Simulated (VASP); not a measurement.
# FeO (I4/mmm) in VASP: notebook

FeO is run at these levels: PBEsol, r2SCAN, PBEsol-based global hybrid with 25 % exact exchange; tasks: single point.

Program: VASP 6.6.1. These are calculated values, not measurements. Logs are shortened: lines on timing, memory, paths and dates and some standing lists are left out, and cuts for length are marked.

### Step 1. The cell of the first run

It takes space group I4/mmm (No. 139, tetragonal). The conventional cell has a = 3.204 Å, b = 3.204 Å, c = 4.167 Å, α = 90.00°, β = 90.00°, γ = 90.00°. Fe (site symmetry 4/mmm) has 6 O at 2.08 to 2.27 Å within 2.8 Å. Within 2.8 Å of O (site symmetry 4/mmm) lie 6 Fe at 2.08 to 2.27 Å.

### Step 2. Single point, PBEsol, collinear spin, ferromagnetic start

INCAR reads:

```
ALGO = Normal
EDIFF = 1E-6
ENCUT = 700
GGA = PS
GGA_COMPAT = False
ISIF = 2
ISMEAR = -1
ISPIN = 2
LASPH = True
LCHARG = False
LMAXMIX = 4
LORBIT = 11
LREAL = False
LWAVE = False
MAGMOM = 1.5 0
NBANDS = 22
NELM = 200
NUPDOWN = 1.5
PREC = Accurate
SIGMA = 0.05
```

KPOINTS reads:

```
k-points
0
Gamma
  10 10 10
```

POSCAR reads:

```
FeO
1.0
   -1.6021034130      1.6021034130      2.0833922500
    1.6021034130     -1.6021034130      2.0833922500
    1.6021034130      1.6021034130     -2.0833922500
Fe O
1 1
Direct
    0.0000000000      0.0000000000      0.0000000000
    0.5000000000      0.5000000000      0.0000000000
```

Potentials or basis: VASP PAW PBE potentials, release 64 (Fe_sv, O).

Launch:

```bash
> cat potpaw_PBE.64/Fe_sv/POTCAR potpaw_PBE.64/O/POTCAR > POTCAR
> mpirun -np 1 vasp_std > vasp.out
```

OUTCAR:

```text
EDIFF = 1E-6
   ENCUT = 700
   GGA = PS
   ISIF = 2
   ISMEAR = -1
   ISPIN = 2
   LASPH = True
   LORBIT = 11
   LREAL = False
   NELM = 200
   NUPDOWN = 1.5
   PREC = Accurate

 ion  position               nearest neighbor table
   1  0.000  0.000  0.000-   2 2.08   2 2.08
   2  0.500  0.500  0.000-   1 2.08   1 2.08

  LATTYP: Found a body centered tetragonal cell.
 ALAT       =     3.2042068260
 C/A-ratio  =     1.3004105934

  Lattice vectors:

 A1 = (  -1.6021034130,   1.6021034130,   2.0833922500)
 A2 = (   1.6021034130,  -1.6021034130,   2.0833922500)
 A3 = (   1.6021034130,   1.6021034130,  -2.0833922500)

Analysis of symmetry for initial positions (statically):
=====================================================================
 Subroutine PRICEL returns:
 Original cell was already a primitive cell.

 Routine SETGRP: Setting up the symmetry group for a
 body centered tetragonal supercell.

 Subroutine GETGRP returns: Found 16 space group operations
 (whereof 16 operations were pure point group operations)
 out of a pool of 16 trial point group operations.

The static configuration has the point symmetry D_4h.

Analysis of symmetry for dynamics (positions and initial velocities):
=====================================================================
 Subroutine PRICEL returns:
 Original cell was already a primitive cell.

 Routine SETGRP: Setting up the symmetry group for a
 body centered tetragonal supercell.

 Subroutine GETGRP returns: Found 16 space group operations
 (whereof 16 operations were pure point group operations)
 out of a pool of 16 trial point group operations.

The dynamic configuration has the point symmetry D_4h.

Analysis of structural, dynamic, and magnetic symmetry:
=====================================================================
 Subroutine PRICEL returns:
 Original cell was already a primitive cell.

 Routine SETGRP: Setting up the symmetry group for a
 body centered tetragonal supercell.

 Subroutine GETGRP returns: Found 16 space group operations
 (whereof 16 operations were pure point group operations)
 out of a pool of 16 trial point group operations.

The overall configuration has the point symmetry D_4h.

 Subroutine INISYM returns: Found 16 space group operations
 (whereof 16 operations are pure point group operations),
 and found     1 'primitive' translations

[... 108 lines left out ...]
   EFERMI =   0.00;   METHOD = LEGACY
   ISMEAR =    -1;   SIGMA  =   0.05  broadening in eV -4-tet -1-fermi 0-gaus
   EFERMI_NEDOS =   21; number of points for ismear=-14 and -15
   IALGO  =     38    algorithm
   IMIX   =      4    mixing-type and parameters
     AMIX     =   0.40;   BMIX     =  1.00
     AMIX_MAG =   1.60;   BMIX_MAG =  1.00
  volume/ion in A,a.u.               =      10.70        72.17
  Fermi-wavevector in a.u.,A,eV,Ry     =   1.652513  3.122798 37.154801  2.730801
  Thomas-Fermi vector in A             =   2.741110
   LORBIT       =     11    0 simple, 1 ext, 2 COOP (PROOUT), +10 PAW based schemes
   GGA     = PS    functional components
   LHFCALC =     F    Hartree Fock is set to
   AEXX    =    0.0000 exact exchange contribution
   IVDW    =     0    specifies the selected vdW correction
   LEPSILON=     F    determine dielectric tensor
   LRPA    =     F    only Hartree local field effects (RPA)
 spin polarized calculation
  energy-cutoff  :      700.00
  volume of cell :       21.39
 maximum number of plane-waves:       912
   NGX = 13   NGY = 13   NGZ = 13

 number of electron      21.9999994 magnetization       1.4999999

 Free energy of the ion-electron system (eV)
  ---------------------------------------------------
  ext. energy  EPLUGINS =         0.00000000
  ---------------------------------------------------
  free energy    TOTEN  =       -14.61914282 eV

  energy without entropy =      -14.57580262  energy(sigma->0) =      -14.59747272

 E-fermi :   8.5459     XC(G=0): -12.4267

 val. band max:        8.5417241089   @ k =  -0.4000   0.1000   0.0000
 cond. band min:       7.6578581055   @ k =  -0.2000  -0.3000   0.2000
 fundamental gap:     -0.8838660033
 Fermi energy:         7.6555241787

 spin component 1

 k-point     1 :       0.0000    0.0000    0.0000
  band No.  band energies     occupation
      1     -79.3319      1.00000
      2     -45.6907      1.00000
      3     -45.4308      1.00000
      4     -45.4308      1.00000
      5     -11.8834      1.00000
      6       4.4258      1.00000
[... 589 lines left out ...]
     21      34.5692      0.00000
     22      36.6061      0.00000

 [... further k-points ...]

 spin component 2

 k-point     1 :       0.0000    0.0000    0.0000
  band No.  band energies     occupation
      1     -77.6666      1.00000
      2     -44.0469      1.00000
      3     -43.8092      1.00000
      4     -43.8092      1.00000
      5     -11.8777      1.00000
      6       4.4007      1.00000
[... 589 lines left out ...]
     21      34.8266      0.00000
     22      36.8453      0.00000

 [... further k-points ...]
[... 5 lines left out ...]
  --------------------------------------------------------------------------------------
  -------------------------------------------------------------------------------------
  Total       -4.5459742     -4.5459742     -5.0996618      0.0000000      0.0000000     -0.0000000
  in kB     -340.5065133   -340.5065133   -381.9792997      0.0000000      0.0000000     -0.0000000
  external PRESSURE =    -354.3307755 kB  Pullay stress =       0.0000000 kB

 VOLUME and BASIS-vectors are now :
 -----------------------------------------------------------------------------
  energy-cutoff  :      700.00
  volume of cell :       21.39
      direct lattice vectors                 reciprocal lattice vectors
    -1.602103413  1.602103413  2.083392250     0.000000000  0.312089717  0.239993213
     1.602103413 -1.602103413  2.083392250     0.312089717  0.000000000  0.239993213
     1.602103413  1.602103413 -2.083392250     0.312089717  0.312089717  0.000000000

 POSITION                                       TOTAL-FORCE (eV/Angst)
 -----------------------------------------------------------------------------------
      0.00000      0.00000      0.00000         0.000000      0.000000      0.000000
      0.00000      0.00000      2.08339        -0.000000     -0.000000      0.000000
 -----------------------------------------------------------------------------------
    total drift:                                0.000000     -0.000000     -0.000000

  FREE ENERGIE OF THE ION-ELECTRON SYSTEM (eV)
  ---------------------------------------------------
  free  energy   TOTEN  =       -14.6191428162 eV

  energy  without entropy=      -14.5758026242  energy(sigma->0) =      -14.59747272

 total charge

# of ion       s       p       d       tot
------------------------------------------
    1        2.091   5.982   5.598  13.671
    2        1.554   3.315   0.000   4.869
--------------------------------------------------
tot          3.645   9.297   5.598  18.540

 magnetization (x)

# of ion       s       p       d       tot
------------------------------------------
    1        0.005   0.003   1.430   1.438
    2        0.005  -0.017   0.000  -0.012
--------------------------------------------------
tot          0.011  -0.015   1.430   1.426
```

stdout:

```text
POSCAR found type information on POSCAR FeO
 POSCAR found :  2 types and       2 ions
 scaLAPACK will be used
 -----------------------------------------------------------------------------
|                                                                             |
|                                                                             |
|     You enforced a specific xc type in the INCAR file but a different       |
|     I HOPE YOU KNOW WHAT YOU ARE DOING!                                     |
|                                                                             |
 -----------------------------------------------------------------------------

 LDA part: xc-table for (Slater+PW92), standard interpolation
 POSCAR, INCAR and KPOINTS ok, starting setup
 FFT: planning ... GRIDC
 FFT: planning ... GRID_SOFT
 FFT: planning ... GRID
 WAVECAR not read
 entering main loop
```

Wall time 99 s (1 thread of Intel Xeon Platinum 8488C (Sapphire Rapids), shared host); peak memory 0.25 GiB.

Results:

```yaml
Free_energy: -14.6191 eV
Pressure: -35.4 GPa
Net_moment: 1.50 μB per cell
Site_moments: Fe +1.44; O -0.01 μB
Valence_electrons_inside_the_program's_atomic_spheres: Fe 13.67; O 4.87
```

Caveat: the cell stands under tension; the PAW data sets were made with another functional, which shifts forces and pressure a little; the total moment is fixed, so each spin has its own Fermi level and the state may be an excited one; a cell with one magnetic atom can't hold antiferromagnetic order, which such compounds often take.

### Step 3. Single point, r2SCAN, collinear spin, ferromagnetic start (11.12 Å³/atom)

This run uses another cell than the first one, of 11.12 Å³/atom.

POSCAR reads:

```
FeO
1.0
   -1.6231861388      1.6231861388      2.1108084499
    1.6231861388     -1.6231861388      2.1108084499
    1.6231861388      1.6231861388     -2.1108084499
Fe O
1 1
Direct
    0.0000000000      0.0000000000      0.0000000000
    0.5000000000      0.5000000000      0.0000000000
```

INCAR.step1 reads:

```
ALGO     = Normal         # electronic algorithm
EDIFF    = 1E-5           # SCF threshold, eV
ENCUT    = 660            # plane-wave cutoff, eV
GGA      = PE             # functional
GGA_COMPAT= F            
ISMEAR   = -1             # smearing method
ISPIN    = 2              # spin polarisation
LASPH    = T              # aspherical terms in the spheres
LCHARG   = F              # write CHGCAR
LMAXMIX  = 4              # l up to which the mixer works
LREAL    = F              # projectors in reciprocal space
LWAVE    = T              # write WAVECAR
MAGMOM   = 3 0            # initial moments
NBANDS   = 18             # bands
NELM     = 200            # most SCF steps
PREC     = Accurate       # precision mode
SIGMA    = 0.05           # smearing width, eV
```

INCAR.step2 reads:

```
ALGO     = Normal         # electronic algorithm
EDIFF    = 1E-6           # SCF threshold, eV
ENCUT    = 660            # plane-wave cutoff, eV
GGA_COMPAT= F            
ISIF     = 2              # what is computed and relaxed
ISMEAR   = -1             # smearing method
ISPIN    = 2              # spin polarisation
ISTART   = 1            
LASPH    = T              # aspherical terms in the spheres
LCHARG   = T              # write CHGCAR
LELF     = T              # ELF
LMAXMIX  = 4              # l up to which the mixer works
LMIXTAU  = T            
LORBIT   = 11             # projections on sites
LREAL    = F              # projectors in reciprocal space
LVHAR    = T            
LWAVE    = F              # write WAVECAR
MAGMOM   = 3 0            # initial moments
METAGGA  = R2SCAN         # meta-GGA
NBANDS   = 18             # bands
NELM     = 200            # most SCF steps
PREC     = Accurate       # precision mode
SIGMA    = 0.05           # smearing width, eV
```

KPOINTS reads:

```
k-points
0
Gamma
  12 12 12
```

Potentials or basis: VASP PAW PBE potentials, release 64 (Fe, O).

Launch:

```bash
> cat potpaw_PBE.64/Fe/POTCAR potpaw_PBE.64/O/POTCAR > POTCAR
> cp INCAR.step1 INCAR
> mpirun -np 1 vasp_std > vasp.out
> cp INCAR.step2 INCAR
> mpirun -np 1 vasp_std > vasp.out
```

OUTCAR:

```text
EDIFF = 1E-6
   ENCUT = 660
   ISIF = 2
   ISMEAR = -1
   ISPIN = 2
   ISTART = 1
   LASPH = T
   LORBIT = 11
   LREAL = F
   METAGGA = R2SCAN
   NELM = 200
   PREC = Accurate

 ion  position               nearest neighbor table
   1  0.000  0.000  0.000-   2 2.11   2 2.11   2 2.30   2 2.30   2 2.30   2 2.30
   2  0.500  0.500  0.000-   1 2.11   1 2.11   1 2.30   1 2.30   1 2.30   1 2.30

  LATTYP: Found a body centered tetragonal cell.
 ALAT       =     3.2463722776
 C/A-ratio  =     1.3004105934

  Lattice vectors:

 A1 = (  -1.6231861388,   1.6231861388,   2.1108084499)
 A2 = (   1.6231861388,  -1.6231861388,   2.1108084499)
 A3 = (   1.6231861388,   1.6231861388,  -2.1108084499)

Analysis of symmetry for initial positions (statically):
=====================================================================
 Subroutine PRICEL returns:
 Original cell was already a primitive cell.

 Routine SETGRP: Setting up the symmetry group for a
 body centered tetragonal supercell.

 Subroutine GETGRP returns: Found 16 space group operations
 (whereof 16 operations were pure point group operations)
[... 697 lines left out ...]
      1     -15.5685      1.00000
      2       1.6373      1.00000
      3       2.0321      1.00000
      4       2.0321      1.00000
      5       4.6572      1.00000
      6       5.0128      0.99871
[... 493 lines left out ...]
     17      30.7234      0.00000
     18      32.9467      0.00000

 [... further k-points ...]
[... 5 lines left out ...]
  --------------------------------------------------------------------------------------
  -------------------------------------------------------------------------------------
  Total       -2.4041407     -2.4041407     -2.7104425      0.0000000      0.0000000      0.0000000
  in kB     -173.1509961   -173.1509961   -195.2114641      0.0000000      0.0000000      0.0000000
  external PRESSURE =    -180.5044855 kB  Pullay stress =       0.0000000 kB

 VOLUME and BASIS-vectors are now :
 -----------------------------------------------------------------------------
  energy-cutoff  :      660.00
  volume of cell :       22.25
      direct lattice vectors                 reciprocal lattice vectors
    -1.623186139  1.623186139  2.110808450     0.000000000  0.308036144  0.236876065
     1.623186139 -1.623186139  2.110808450     0.308036144  0.000000000  0.236876065
     1.623186139  1.623186139 -2.110808450     0.308036144  0.308036144  0.000000000

 POSITION                                       TOTAL-FORCE (eV/Angst)
 -----------------------------------------------------------------------------------
      0.00000      0.00000      0.00000        -0.000000      0.000000     -0.000000
      0.00000      0.00000      2.11081         0.000000     -0.000000      0.000000
 -----------------------------------------------------------------------------------
    total drift:                                0.000000     -0.000000      0.000000

  FREE ENERGIE OF THE ION-ELECTRON SYSTEM (eV)
  ---------------------------------------------------
  free  energy   TOTEN  =       -22.6348245667 eV

  energy  without entropy=      -22.6181114071  energy(sigma->0) =      -22.62646799

 total charge

# of ion       s       p       d       tot
------------------------------------------
    1        0.258   0.304   6.019   6.581
    2        1.553   3.436   0.000   4.989
--------------------------------------------------
tot          1.811   3.740   6.019  11.570

 magnetization (x)

# of ion       s       p       d       tot
------------------------------------------
    1        0.032   0.016   3.633   3.680
    2        0.027   0.235   0.000   0.262
--------------------------------------------------
tot          0.059   0.251   3.633   3.942
```

OSZICAR.step1:

```text
N       E                     dE             d eps       ncg     rms          rms(c)
DAV:   1     0.829250108478E+02    0.82925E+02   -0.76519E+03 12338   0.105E+03
DAV:   2    -0.110995061692E+02   -0.94025E+02   -0.79507E+02 12064   0.225E+02
DAV:   3    -0.174225708863E+02   -0.63231E+01   -0.61158E+01 13576   0.617E+01
DAV:   4    -0.174781837698E+02   -0.55613E-01   -0.55577E-01 14194   0.546E+00
DAV:   5    -0.174785853264E+02   -0.40156E-03   -0.40154E-03 14052   0.489E-01    0.171E+01
DAV:   6    -0.158493639851E+02    0.16292E+01   -0.20154E+01 15638   0.588E+01    0.215E+01
DAV:   7    -0.148740626122E+02    0.97530E+00   -0.55440E+00 15364   0.402E+01    0.853E+00
DAV:   8    -0.148373957986E+02    0.36667E-01   -0.26665E-01 15112   0.561E+00    0.475E+00
DAV:   9    -0.148263998571E+02    0.10996E-01   -0.15554E-01 18384   0.619E+00    0.146E+00
DAV:  10    -0.148138135959E+02    0.12586E-01   -0.43440E-02 17214   0.398E+00    0.241E-01
DAV:  11    -0.148138144586E+02   -0.86262E-06   -0.61259E-03 15614   0.807E-01    0.983E-02
DAV:  12    -0.148138210747E+02   -0.66162E-05   -0.18143E-04 14290   0.134E-01    0.681E-02
DAV:  13    -0.148138341762E+02   -0.13102E-04   -0.85435E-05 15588   0.117E-01    0.321E-02
DAV:  14    -0.148138367755E+02   -0.25993E-05   -0.10455E-05  8496   0.251E-02
   1 F= -.14813837E+02 E0= -.14806597E+02  d E =-.144800E-01  mag=     4.0005
```

It took 25 min on 1 thread of Oxide Virtual Turin-like, shared host; peak memory 0.26 GiB.

Results:

- Free energy: -22.6348 eV
- Pressure: -18.1 GPa
- Band gap on the k mesh: zero (filled and empty bands overlap)
- Net moment: 4.00 μB per cell
- Site moments: Fe +3.68; O +0.26 μB
- Valence electrons inside the program's atomic spheres: Fe 6.58; O 4.99

Stress tensor (GPa, compression positive):
```
-17.32   0.00   0.00
  0.00 -17.32   0.00
  0.00   0.00 -19.52
```

Levels at points of the mesh, in eV from the Fermi level:
Spin up:
| k point | band 5 | band 6 | band 7 | band 8 | band 9 | band 10 | band 11 | band 12 | band 13 | band 14 |
| --- | --- | --- | --- | --- | --- | --- | --- | --- | --- | --- |
| (0.00, 0.00, 0.00) | -4.57 | -4.25 | -3.97 | -3.97 | -3.96 | -0.36 | 15.41 | 16.30 | 16.30 | 16.69 |
| (0.50, 0.00, 0.00) | -4.13 | -3.89 | -3.26 | -1.59 | -1.13 | 3.90 | 7.74 | 11.25 | 13.13 | 18.28 |
| (0.50, 0.50, 0.00) | -4.74 | -4.38 | -3.98 | -3.94 | -3.34 | 4.66 | 7.98 | 10.56 | 13.73 | 14.92 |
| (0.50, 0.50, 0.50) | -4.82 | -4.16 | -4.03 | -4.03 | -3.98 | 4.85 | 9.02 | 9.75 | 13.32 | 13.32 |
Spin down:
| k point | band 2 | band 3 | band 4 | band 5 | band 6 | band 7 | band 8 | band 9 |
| --- | --- | --- | --- | --- | --- | --- | --- | --- |
| (0.00, 0.00, 0.00) | -3.71 | -3.31 | -3.31 | -0.69 | -0.33 | -0.33 | -0.07 | 1.05 |
| (0.50, 0.00, 0.00) | -7.74 | -5.19 | -4.87 | 0.00 | 0.90 | 0.93 | 2.96 | 3.00 |
| (0.50, 0.50, 0.00) | -6.77 | -4.77 | -4.14 | -1.41 | 0.21 | 1.04 | 1.14 | 1.73 |
| (0.50, 0.50, 0.50) | -6.69 | -4.66 | -4.66 | -2.03 | 1.06 | 1.06 | 1.26 | 1.74 |

Caveat: the cell stands under tension; the PAW data sets were made with another functional, which shifts forces and pressure a little; a cell with one magnetic atom can't hold antiferromagnetic order, which such compounds often take; semilocal functionals often make such compounds metallic where correlation or magnetic order opens a gap, which also shifts bond lengths. With open d or f shells a metallic result of r2SCAN can be an artefact of self-interaction; +U or a hybrid may open a gap.

[end of part 1 of 3]
